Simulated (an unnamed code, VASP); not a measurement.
**One calculation of GaP, two programs**

INCAR

```
ALGO     = Normal         # electronic algorithm
EDIFF    = 1E-6           # SCF threshold, eV
ENCUT    = 520            # plane-wave cutoff, eV
GGA      = PE             # functional
ISIF     = 2              # what is computed and relaxed
ISMEAR   = 0              # smearing method
LASPH    = T              # aspherical terms in the spheres
LCHARG   = F              # write CHGCAR
LREAL    = F              # projectors in reciprocal space
LWAVE    = F              # write WAVECAR
NBANDS   = 26             # bands
NELM     = 80             # most SCF steps
PREC     = Accurate       # precision mode
SIGMA    = 0.02           # smearing width, eV
```

File KPOINTS:

```
k-points
0
Gamma
  12 12 12
```

Contents of POSCAR:

```
GaP
1.0
    1.9430151755      1.1218003346      6.4308101003
   -1.9430151755      1.1218003346      6.4308101003
    0.0000000000     -2.2436006692      6.4308101003
Ga P
2 2
Direct
    0.4353720000      0.4353720000      0.4353720000
    0.5646280000      0.5646280000      0.5646280000
    0.0573890000      0.0573890000      0.0573890000
    0.9426110000      0.9426110000      0.9426110000
```

Input for the unnamed code:

```yaml
crystal:
  lattice:
    - [1.9430151755, 1.1218003346, 6.4308101003]
    - [-1.9430151755, 1.1218003346, 6.4308101003]
    - [0.0, -2.2436006692, 6.4308101003]
  atoms:
    - { symbol: Ga, position: [0.435372, 0.435372, 0.435372] }
    - { symbol: Ga, position: [0.564628, 0.564628, 0.564628] }
    - { symbol: P, position: [0.057389, 0.057389, 0.057389] }
    - { symbol: P, position: [0.942611, 0.942611, 0.942611] }
basis:
  ecutwfc: 420
kpoints:
  mp_grid: { grid: [12, 12, 12] }
hamiltonian:
  xc: pbe
scf:
  occupations: { method: gaussian, width: 0.02 }
output:
  forces: true
  stress: true
  eigenvalues: true
  populations: true
  write_density: true
  write_potential: true
  elf: true
  volumetric_format: npy
```

Alike in both runs: task single point; functional PBE; k mesh 12 × 12 × 12; occupations gaussian, width 0.02 eV; no spin polarisation.

```csv
,VASP,unnamed code
version,VASP 6.6.1,unnamed code
potentials or method,"VASP PAW PBE potentials, release 64 (Ga_d, P)","scalar-relativistic, plane waves, PAW"
plane-wave cutoff (eV),520,420
valence electrons in the cell,36,36
```

|  | VASP | unnamed code | unnamed code less VASP |
| --- | --- | --- | --- |
| gap on the k mesh at the Fermi level (eV) | 0.84 | 0.83 | -0.008 |
| least direct gap on the mesh (eV) | 1.12 | 1.12 | +0.007 |
| pressure (GPa) | 0.0 | 0.0 | +0.03 |
| traceless stress, the component that is largest in VASP (GPa) | 0.08 | 0.15 | +0.071 |
| rms of the force components (eV/Å) | 0.023 | 0.031 | +0.0076 |

Atom by atom the forces differ by 0.016 eV/Å (rms over components).

Run times:

- unnamed code: 32 s of wall time on 1 thread of an Arm Neoverse V1, started by `dft run input.yaml --threads 1 --pin off --max-ram 2560MiB --backend cpu --events-out ev --progress --plain --runs-dir out`.

Each time is that of a single run on a host shared with other jobs, which can slow it. A time includes anything else that the run computed. The unnamed code was a development build.
